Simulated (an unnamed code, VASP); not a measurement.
# Two plane-wave programs on CdI

File INCAR:

```
  PREC = Accurate
  ENCUT = 600
  EDIFF = 1E-6
  ISMEAR = 0
  SIGMA = 0.1
  LREAL = False
  LASPH = True
  NELM = 80
  ALGO = Normal
  ISIF = 3
  LWAVE = False
  LCHARG = False
  GGA = PE
  IBRION = 2
  NSW = 80
  EDIFFG = -0.05
```

KPOINTS

```
regular mesh
0
Gamma
  6 6 6
```

The input POSCAR:

```
CdI
1.0
   -2.3368319602      2.3368319602      3.3089848829
    2.3368319602     -2.3368319602      3.3089848829
    2.3368319602      2.3368319602     -3.3089848829
Cd I
1 1
Direct
    0.2500000000      0.7500000000      0.5000000000
    0.0000000000      0.0000000000      0.0000000000
```

Input for the unnamed code:

```yaml
crystal:
  lattice:
    - [-2.3368319602, 2.3368319602, 3.3089848829]
    - [2.3368319602, -2.3368319602, 3.3089848829]
    - [2.3368319602, 2.3368319602, -3.3089848829]
  atoms:
    - { symbol: Cd, position: [0.25, 0.75, 0.5] }
    - { symbol: I, position: [0.0, 0.0, 0.0] }
basis:
  ecutwfc: 420
kpoints:
  mp_grid: { grid: [6, 6, 6] }
hamiltonian:
  xc: pbe
scf:
  occupations: { method: gaussian, width: 0.1 }
output:
  forces: true
  stress: true
  eigenvalues: true
relax:
  adjacent_minimum: "off"
  f_tol: 0.05
  max_steps: 60
  cell: { stress_tol: 0.5 }
```

Alike in both runs: task relaxation of cell and atoms; functional PBE; k mesh 6 × 6 × 6; occupations gaussian, width 0.1 eV; no spin polarisation.

```csv
,VASP,unnamed code
version,VASP 6.6.1,unnamed code
potentials or method,"VASP PAW PBE potentials, release 64 (Cd, I), cutoff 600 eV","scalar-relativistic, plane waves, PAW"
valence electrons in the cell,19,37
```

VASP gave:

- gap on the k mesh at the Fermi level, each at its own relaxed structure (eV): none
- relaxed volume (Å³/atom): 49.19
- relaxed cell length with the largest relative difference (Å): 5.183

Which values does the unnamed code return?

gap on the k mesh at the Fermi level, each at its own relaxed structure (eV): none; relaxed volume (Å³/atom): 47.98; relaxed cell length with the largest relative difference (Å): 5.140.

A gap of «none» marks a metal or a gap that the smearing closes. VASP's potentials hold 19 valence electrons a cell and the unnamed code's 37, so a difference there can come from the potentials and not from the codes.

Neither program's run includes spin-orbit coupling. Noted on VASP's run: the volume moved by over 15 %.

Run times:

|  | unnamed code | VASP |
| --- | --- | --- |
| wall time | 25 s | not given |
| run on | 1 thread | 1 core |
| processor | not recorded | virtual AMD Turin |
| launch command | `dft run input.yaml --threads 1 --pin off --max-ram 1331MiB --backend cpu --events-out ev --progress --plain --runs-dir out` | `mpirun -np 1 vasp_std > vasp.out` |

Each run was timed once on a shared host, so it is rough. The unnamed code's time covers its whole relaxation, of 5 steps. The unnamed code was a development build.
